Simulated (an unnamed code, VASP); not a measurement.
# CrO2 in VASP and in the unnamed code

```
CELL_PARAMETERS angstrom
4.42100 0.00000 0.00000
0.00000 4.42100 0.00000
0.00000 0.00000 2.91700
ATOMIC_POSITIONS crystal
Cr 0.50000 0.50000 0.50000
Cr 0.00000 0.00000 0.00000
O 0.80100 0.19900 0.50000
O 0.69900 0.69900 0.00000
O 0.19900 0.80100 0.50000
O 0.30100 0.30100 0.00000
```

Alike in both runs: task single point; functional PBEsol; k mesh 6 × 6 × 9; occupations fermi-dirac, width 0.05 eV; collinear spin.

|  | VASP | unnamed code |
| --- | --- | --- |
| version | VASP 6.6.1 | unnamed code |
| potentials or method | VASP PAW PBE potentials, release 64 (Cr_pv, O) | unnamed-code PAW |
| plane-wave cutoff (eV) | 520 | 420 |
| valence electrons in the cell | 48 | 52 |

The unnamed code gave:

| Property | Result |
| --- | --- |
| gap on the k mesh at the Fermi level (eV) | none |
| pressure (GPa) | -6.4 |
| traceless stress, the component that is largest in VASP (GPa) | -1.63 |
| rms of the force components (eV/Å) | 0.161 |
| net moment per atom (μB) | 0.67 |
| size of the moment on the site where the two differ most (μB) | 1.71 |

Estimate VASP's values.

gap on the k mesh at the Fermi level (eV): none; pressure (GPa): -5.9; traceless stress, the component that is largest in VASP (GPa): -1.51; rms of the force components (eV/Å): 0.155; net moment per atom (μB): 0.67; size of the moment on the site where the two differ most (μB): 2.08.

VASP's potentials were made for PBE, not for PBEsol. Site moments also hang on the region over which each program counts them. Atom by atom the forces differ by 0.006 eV/Å (rms over components). A gap of «none» marks a metal or a gap that the smearing closes. VASP's potentials hold 48 valence electrons a cell and the unnamed code's 52, so a difference there can come from the potentials and not from the codes.

Cost of the runs:

- unnamed code: 11 s of wall time on 2 threads of an Intel Xeon Platinum 8259CL (Skylake/Cascade Lake), started by `dft run input.yaml --threads 2 --pin off --max-ram 5632MiB --backend cpu --events-out ev --progress --plain --runs-dir out`.

Each run was timed once on a shared host, so it is rough. A time includes anything else that the run computed. The unnamed code was a development build. These times show the scale of the cost.
